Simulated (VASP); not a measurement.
# Ho2O (F-43m) in VASP: a series of runs

The runs below take Ho2O through single point, relaxation of cell and atoms, with PBE.

Everything below comes from runs of VASP 6.6.1. Logs are shortened: lines on timing, memory, paths and dates and some standing lists are left out, and cuts for length are marked.

## Step 1: The cell of the first run

The structure is cubic, space group F-43m (No. 216). The conventional cell has a = 6.398 Å, b = 6.398 Å, c = 6.398 Å, α = 90.00°, β = 90.00°, γ = 90.00°. Ho (site symmetry -43m) has 4 Ho at 2.77 Å and 6 O at 3.20 Å within 3.7 Å. Ho (site symmetry -43m) has 4 O at 2.77 Å and 4 Ho at 2.77 Å within 3.7 Å. Within 3.7 Å of O (site symmetry -43m) lie 10 Ho at 2.77 to 3.20 Å.

The cell was generated, and may not be a known phase.

## Step 2: Single point, PBE

INCAR

```
SYSTEM = Ho2O
  PREC = Accurate
  ENCUT = 600
  EDIFF = 1E-6
  ISMEAR = 0
  SIGMA = 0.2
  LREAL = .False.
  LASPH = .True.
  NELM = 200
  ALGO = Normal
  ISIF = 2
  LWAVE = .False.
  LCHARG = .False.
  GGA = PE
  NBANDS = 19
  GGA_COMPAT = .False.
  LMAXMIX = 6
```

KPOINTS

```
Automatic mesh
0
Gamma
  5 5 5
  0 0 0
```

POSCAR

```
Ho2O
1.0
    0.0000000000      3.1991150500      3.1991150500
    3.1991150500      0.0000000000      3.1991150500
    3.1991150500      3.1991150500      0.0000000000
Ho O
2 1
Direct
    0.2500000000      0.2500000000      0.2500000000
    0.5000000000      0.5000000000      0.5000000000
    0.7500000000      0.7500000000      0.7500000000
```

Potentials or basis: VASP PAW PBE potentials, release 64 (Ho_3, O), 4f in core.

Run with:

```console
$ cat potpaw_PBE.64/Ho_3/POTCAR potpaw_PBE.64/O/POTCAR > POTCAR
$ mpirun -np 1 vasp_std > vasp.out
```

OUTCAR:

```text
SYSTEM = Ho2O
   PREC = Accurate
   ENCUT = 600
   EDIFF = 1E-6
   ISMEAR = 0
   LREAL = .False.
   LASPH = .True.
   NELM = 200
   ISIF = 2
   GGA = PE

 ion  position               nearest neighbor table
   1  0.250  0.250  0.250-   2 2.77   2 2.77   2 2.77   2 2.77
   2  0.500  0.500  0.500-   1 2.77   1 2.77   1 2.77   3 2.77   3 2.77   3 2.77   1 2.77   3 2.77

   3  0.750  0.750  0.750-   2 2.77   2 2.77   2 2.77   2 2.77

  LATTYP: Found a face centered cubic cell.
 ALAT       =     6.3982301000

  Lattice vectors:

 A1 = (   0.0000000000,   3.1991150500,   3.1991150500)
 A2 = (   3.1991150500,   0.0000000000,   3.1991150500)
 A3 = (   3.1991150500,   3.1991150500,   0.0000000000)

Analysis of symmetry for initial positions (statically):
=====================================================================
 Subroutine PRICEL returns:
 Original cell was already a primitive cell.

 Routine SETGRP: Setting up the symmetry group for a
 face centered cubic supercell.

 Subroutine GETGRP returns: Found 24 space group operations
 (whereof 24 operations were pure point group operations)
 out of a pool of 48 trial point group operations.

The static configuration has the point symmetry T_d .

Analysis of symmetry for dynamics (positions and initial velocities):
=====================================================================
 Subroutine PRICEL returns:
 Original cell was already a primitive cell.

 Routine SETGRP: Setting up the symmetry group for a
 face centered cubic supercell.

 Subroutine GETGRP returns: Found 24 space group operations
 (whereof 24 operations were pure point group operations)
 out of a pool of 48 trial point group operations.

The dynamic configuration has the point symmetry T_d .

 Subroutine INISYM returns: Found 24 space group operations
 (whereof 24 operations are pure point group operations),
 and found     1 'primitive' translations

----------------------------------------------------------------------------------------

                                     Primitive cell

  volume of cell :      65.4816

  direct lattice vectors                    reciprocal lattice vectors
     0.000000000  3.199115050  3.199115050    -0.156293222  0.156293222  0.156293222
     3.199115050  0.000000000  3.199115050     0.156293222 -0.156293222  0.156293222
     3.199115050  3.199115050  0.000000000     0.156293222  0.156293222 -0.156293222

  length of vectors
     4.524231891  4.524231891  4.524231891     0.270707802  0.270707802  0.270707802

  position of ions in fractional coordinates (direct lattice)
     0.250000000  0.250000000  0.250000000
     0.500000000  0.500000000  0.500000000
     0.750000000  0.750000000  0.750000000

  ion indices of the primitive-cell ions
   primitive index   ion index
                 1           1
                 2           2
                 3           3

----------------------------------------------------------------------------------------

 KPOINTS: Automatic mesh

Automatic generation of k-mesh.
 Grid dimensions read from file:
 generate k-points for:    5    5    5

 Generating k-lattice:

  Cartesian coordinates                     Fractional coordinates (reciprocal lattice)
    -0.031258644  0.031258644  0.031258644     0.200000000  0.000000000  0.000000000
     0.031258644 -0.031258644  0.031258644     0.000000000  0.200000000  0.000000000
     0.031258644  0.031258644 -0.031258644     0.000000000  0.000000000  0.200000000

  Length of vectors
     0.054141560  0.054141560  0.054141560

  Shift w.r.t. Gamma in fractional coordinates (k-lattice)
     0.000000000  0.000000000  0.000000000

 Subroutine IBZKPT returns following result:
 ===========================================

 Found     10 irreducible k-points:

 Following reciprocal coordinates:
            Coordinates               Weight
  0.000000  0.000000  0.000000      1.000000
  0.200000  0.000000  0.000000      8.000000
  0.400000  0.000000  0.000000      8.000000
  0.200000  0.200000  0.000000      6.000000
  0.400000  0.200000  0.000000     24.000000
 -0.400000  0.200000  0.000000     24.000000
 -0.200000  0.200000  0.000000     12.000000
  0.400000  0.400000  0.000000      6.000000
 -0.400000  0.400000  0.000000     12.000000
 -0.400000  0.400000  0.200000     24.000000
   k-points           NKPTS =     10   k-points in BZ     NKDIM =     10   number of bands    NBANDS=     19
   number of dos      NEDOS =    301   number of ions     NIONS =      3
   total plane-waves  NPLWV =  46656
   dimension x,y,z NGX =    36 NGY =   36 NGZ =   36
   dimension x,y,z NGXF=    72 NGYF=   72 NGZF=   72
   ions per type =               2   1
   NGX,Y,Z   is equivalent  to a cutoff of  13.23, 13.23, 13.23 a.u.
   NGXF,Y,Z  is equivalent  to a cutoff of  26.46, 26.46, 26.46 a.u.
 SYSTEM =  Ho2O
   PREC   = accura    normal or accurate (medium, high low for compatibility)
   ISTART =      0    job   : 0-new  1-cont  2-samecut
   ICHARG =      2    charge: 1-file 2-atom 10-const
   ISPIN  =      1    spin polarized calculation?
   LNONCOLLINEAR =      F non collinear calculations
   LSORBIT =      F    spin-orbit coupling
   LASPH  =      T    aspherical Exc in radial PAW
   ENCUT  =  600.0 eV  44.10 Ry    6.64 a.u.   9.04  9.04  9.04*2*pi/ulx,y,z
   NELM   =    200;   NELMIN=  2; NELMDL= -5     # of ELM steps
   EDIFF  = 0.1E-05   stopping-criterion for ELM
   LREAL  =      F    real-space projection
   EDIFFG = 0.1E-04   stopping-criterion for IOM
   NSW    =      0    number of steps for IOM
   IBRION =     -1    ionic relax: 0-MD 1-quasi-New 2-CG
   NFREE  =      0    steps in history (QN), initial steepest desc. (CG)
   ISIF   =      2    stress and relaxation
   ISYM   =      2    0-nonsym 1-usesym 2-fastsym
   POTIM  = 0.5000    time-step for ionic-motion
   TEBEG  =    0.0;   TEEND  =   0.0 temperature during run
   PSTRESS=    0.0 pullay stress
   NELECT =      24.0000    total number of electrons
   NUPDOWN=      -1.0000    fix difference up-down
   EMIN   =  10.00;   EMAX   =-10.00  energy-range for DOS
   EFERMI =   0.00;   METHOD = LEGACY
   ISMEAR =     0;   SIGMA  =   0.20  broadening in eV -4-tet -1-fermi 0-gaus
   EFERMI_NEDOS =   21; number of points for ismear=-14 and -15
   IALGO  =     38    algorithm
   IMIX   =      4    mixing-type and parameters
     AMIX     =   0.40;   BMIX     =  1.00
     AMIX_MAG =   1.60;   BMIX_MAG =  1.00
  volume/ion in A,a.u.               =      21.83       147.30
  Fermi-wavevector in a.u.,A,eV,Ry     =   1.171580  2.213966 18.675362  1.372600
  Thomas-Fermi vector in A             =   2.308022
   LORBIT       =      0    0 simple, 1 ext, 2 COOP (PROOUT), +10 PAW based schemes
   GGA     = PE    functional components
   LHFCALC =     F    Hartree Fock is set to
   AEXX    =    0.0000 exact exchange contribution
   IVDW    =     0    specifies the selected vdW correction
   LEPSILON=     F    determine dielectric tensor
   LRPA    =     F    only Hartree local field effects (RPA)
 non-spin polarized calculation
 Gauss-broadening in eV      SIGMA  =   0.20
  energy-cutoff  :      600.00
  volume of cell :       65.48
 maximum number of plane-waves:      2199
   NGX = 19   NGY = 19   NGZ = 19

 number of electron      24.0000002 magnetization

 Free energy of the ion-electron system (eV)
  ---------------------------------------------------
  ext. energy  EPLUGINS =         0.00000000
  ---------------------------------------------------
  free energy    TOTEN  =       -11.84254286 eV

  energy without entropy =      -11.76873161  energy(sigma->0) =      -11.80563724

 E-fermi :   3.4518     XC(G=0): -10.1662

 val. band max:        3.2203334790   @ k =   0.2000   0.2000   0.0000
 cond. band min:       3.4608001382   @ k =   0.4000   0.4000   0.0000
 fundamental gap:      0.2404666592
 Fermi energy:         3.4517781177

 k-point     1 :       0.0000    0.0000    0.0000
  band No.  band energies     occupation
      1     -21.8593      2.00000
      2     -21.8593      2.00000
      3     -21.8593      2.00000
      4     -20.6307      2.00000
      5     -20.6307      2.00000
      6     -20.6307      2.00000
[... 11 lines left out ...]
     18       7.2035      0.00000
     19       7.2035      0.00000

 k-point     2 :       0.2000    0.0000    0.0000
  band No.  band energies     occupation
      1     -21.9139      2.00000
      2     -21.9139      2.00000
      3     -21.8694      2.00000
      4     -20.6403      2.00000
      5     -20.5693      2.00000
      6     -20.5693      2.00000
[... 11 lines left out ...]
     18       7.1708      0.00000
     19       7.1708      0.00000

 k-point     3 :       0.4000    0.0000    0.0000
  band No.  band energies     occupation
      1     -21.9928      2.00000
      2     -21.9928      2.00000
      3     -21.8994      2.00000
      4     -20.6344      2.00000
      5     -20.4793      2.00000
      6     -20.4793      2.00000
[... 11 lines left out ...]
     18       7.4136      0.00000
     19       7.4136      0.00000

 k-point     4 :       0.2000    0.2000    0.0000
  band No.  band energies     occupation
      1     -21.9763      2.00000
      2     -21.9763      2.00000
      3     -21.7533      2.00000
      4     -20.7720      2.00000
      5     -20.5000      2.00000
      6     -20.5000      2.00000
[... 11 lines left out ...]
     18       7.7950      0.00000
     19       7.7950      0.00000

 k-point     5 :       0.4000    0.2000    0.0000
  band No.  band energies     occupation
      1     -22.0905      2.00000
      2     -22.0522      2.00000
      3     -21.6716      2.00000
      4     -20.8611      2.00000
      5     -20.4128      2.00000
      6     -20.3907      2.00000
[... 11 lines left out ...]
     18       7.4011      0.00000
     19       7.7263      0.00000

 k-point     6 :      -0.4000    0.2000    0.0000
  band No.  band energies     occupation
      1     -22.1573      2.00000
      2     -22.0433      2.00000
      3     -21.6668      2.00000
      4     -20.8514      2.00000
      5     -20.4217      2.00000
      6     -20.3367      2.00000
[... 11 lines left out ...]
     18       6.7215      0.00000
     19       7.4033      0.00000

 k-point     7 :      -0.2000    0.2000    0.0000
  band No.  band energies     occupation
      1     -22.0764      2.00000
      2     -21.9602      2.00000
      3     -21.7651      2.00000
      4     -20.7494      2.00000
      5     -20.5159      2.00000
      6     -20.4117      2.00000
[... 11 lines left out ...]
     18       6.4985      0.00000
     19       7.6937      0.00000

 k-point     8 :       0.4000    0.4000    0.0000
  band No.  band energies     occupation
      1     -22.1312      2.00000
      2     -22.1312      2.00000
      3     -21.4835      2.00000
      4     -21.0884      2.00000
      5     -20.3222      2.00000
      6     -20.3222      2.00000
[... 11 lines left out ...]
     18       6.8015      0.00000
     19       8.7380      0.00000

 k-point     9 :      -0.4000    0.4000    0.0000
  band No.  band energies     occupation
      1     -22.1896      2.00000
      2     -22.1262      2.00000
      3     -21.4157      2.00000
      4     -21.1322      2.00000
      5     -20.3272      2.00000
      6     -20.2859      2.00000
[... 11 lines left out ...]
     18       5.8815      0.00000
     19       8.5151      0.00000

 k-point    10 :      -0.4000    0.4000    0.2000
  band No.  band energies     occupation
      1     -22.1780      2.00000
      2     -22.1143      2.00000
      3     -21.4870      2.00000
      4     -21.0402      2.00000
      5     -20.3530      2.00000
      6     -20.3044      2.00000
[... 11 lines left out ...]
     18       6.7075      0.00000
     19       8.1540      0.00000

------------------------ aborting loop because EDIFF is reached ----------------------------------------

  FORCE on cell =-STRESS in cart. coord.  units (eV):
  Direction    XX          YY          ZZ          XY          YZ          ZX
  --------------------------------------------------------------------------------------
  -------------------------------------------------------------------------------------
  Total       -0.0581925     -0.0581925     -0.0581925      0.0000000     -0.0000000      0.0000000
  in kB       -1.4238284     -1.4238284     -1.4238284      0.0000000     -0.0000000      0.0000000
  external PRESSURE =      -1.4238284 kB  Pullay stress =       0.0000000 kB

 VOLUME and BASIS-vectors are now :
 -----------------------------------------------------------------------------
  energy-cutoff  :      600.00
  volume of cell :       65.48
      direct lattice vectors                 reciprocal lattice vectors
     0.000000000  3.199115050  3.199115050    -0.156293222  0.156293222  0.156293222
     3.199115050  0.000000000  3.199115050     0.156293222 -0.156293222  0.156293222
     3.199115050  3.199115050  0.000000000     0.156293222  0.156293222 -0.156293222

 POSITION                                       TOTAL-FORCE (eV/Angst)
 -----------------------------------------------------------------------------------
      1.59956      1.59956      1.59956        -0.000000     -0.000000     -0.000000
      3.19912      3.19912      3.19912        -0.000000     -0.000000     -0.000000
      4.79867      4.79867      4.79867         0.000000      0.000000      0.000000
 -----------------------------------------------------------------------------------
    total drift:                                0.000000      0.000000      0.000000

  FREE ENERGIE OF THE ION-ELECTRON SYSTEM (eV)
  ---------------------------------------------------
  free  energy   TOTEN  =       -11.8425428603 eV

  energy  without entropy=      -11.7687316143  energy(sigma->0) =      -11.80563724
```

Wall time 35 s (1 thread of Intel Xeon 8259CL, shared host); peak memory 0.21 GiB.

What came out:

```
Free energy            : -11.8425 eV
Pressure               : -0.1 GPa
Band gap on the k mesh : zero (bands 12 and 13 overlap by 0.88 eV)
```

Levels at points of the mesh, in eV from the Fermi level:
| k point | band 10 | band 11 | band 12 | band 13 | band 14 | band 15 |
| --- | --- | --- | --- | --- | --- | --- |
| (0.00, 0.00, 0.00) | -3.68 | -3.10 | -0.72 | -0.72 | 1.07 | 1.07 |

Caveat: spin-orbit coupling is left out, which moves the levels of the heavy elements; the 4f electrons are frozen in the core, so they carry no moment and show no levels; the run has no spin polarisation. With open d or f shells a metallic result of PBE can be an artefact of self-interaction; +U or a hybrid may open a gap.

[end of part 1 of 2]

The gap in the log of VASP goes by the Fermi energy; the results here count the filled bands.